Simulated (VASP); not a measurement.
**Au: single point with PBEsol**

Crystal: Au.

```
CELL_PARAMETERS angstrom
0.00000 1.94195 1.94195
1.94195 0.00000 1.94195
1.94195 1.94195 0.00000
ATOMIC_POSITIONS crystal
Au 0.00000 0.00000 0.00000
```

```json
{
  "Program": "VASP 6.6.1",
  "Task": "single point",
  "Functional": "PBEsol",
  "Potentials or basis": "VASP PAW PBE potentials, release 64 (Au)",
  "Cutoff": "500 eV",
  "k mesh": "9 × 9 × 9",
  "Occupations": "fermi-dirac, width 0.05 eV",
  "Spin": "no spin polarisation"
}
```

The pressure is 39.7 GPa. The band gap on the k mesh is zero (an odd number of electrons rules out a gap without spin polarisation).

Levels at points of the mesh, in eV from the Fermi level:
```
           k point  band 3  band 4  band 5  band 6  band 7  band 8  band 9  band 10
(0.00, 0.00, 0.00)   -5.28   -5.28   -3.29   -3.29   14.48   19.35   19.35    19.35
```

Wall time 9.9 s on 1 thread of Intel Xeon 8259CL (shared host), peak memory 0.13 GiB.

Caveat: the cell stands under pressure; the PAW data sets were made with another functional, which shifts forces and pressure a little; spin-orbit coupling is left out, which moves the levels of the heavy elements.
